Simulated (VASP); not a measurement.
Here is a VASP 6.6.1 calculation.

INCAR

```
SYSTEM = Mg
PREC = Accurate ; ENCUT = 600
EDIFF = 1E-7 ; ISMEAR = 0
SIGMA = 0.1 ; LREAL = .FALSE.
LASPH = .TRUE. ; NELM = 120
ALGO = Normal ; ISIF = 3
LWAVE = .FALSE. ; LCHARG = .FALSE.
GGA = PE ; IBRION = 2
NSW = 90 ; EDIFFG = -0.0325
GGA_COMPAT = .FALSE. ; NELMIN = 4
```

File KPOINTS:

```
regular mesh
0
G
  6 6 6
  0 0 0
```

POSCAR

```
Mg
1.0
   -2.2731760000      2.2731760000      4.2422110000
    2.2731760000     -2.2731760000      4.2422110000
    2.2731760000      2.2731760000     -4.2422110000
Mg
3
Direct
    0.5000000000      0.5000000000      0.0000000000
    0.2500000000      0.7500000000      0.5000000000
    0.7500000000      0.2500000000      0.5000000000
```

Potentials or basis: VASP PAW PBE potentials, release 64 (Mg).

Command:

```bash
$ cat potpaw_PBE.64/Mg/POTCAR > POTCAR
$ mpirun -np 1 vasp_std > vasp.out
```

Problem. Estimate the space group after relaxing (to 0.1 Å).

Solution. I4/mmm (No. 139).

Problem. Predict the band gap on the k mesh.

Solution. Zero (bands 3 and 4 overlap by 3.49 eV).

Problem. Predict the relaxed volume.

Solution. 27.94 Å³/atom.

Step by step:
```
step  energy change (eV)  largest force (eV/Å)  pressure (GPa)  volume (Å³)
   1              0.0000                0.0000           -1.01        87.68
   2             -0.0111                0.0000           -0.42        85.37
   3             -0.0135                0.0000            0.02        83.87
   4             -0.0135                0.0000            0.05        83.77
   5             -0.0141                0.0000            0.04        83.79
   6             -0.0151                0.0000            0.01        83.83
```

Caveat: the cell differs from its parent crystal (atoms taken out).

Time and hardware: the PBE cell relaxation behind this (3 atoms in its input) took 2 min of wall time on one MPI rank of Intel Xeon Platinum 8375C (Ice Lake). The host was shared, so the time is rough.
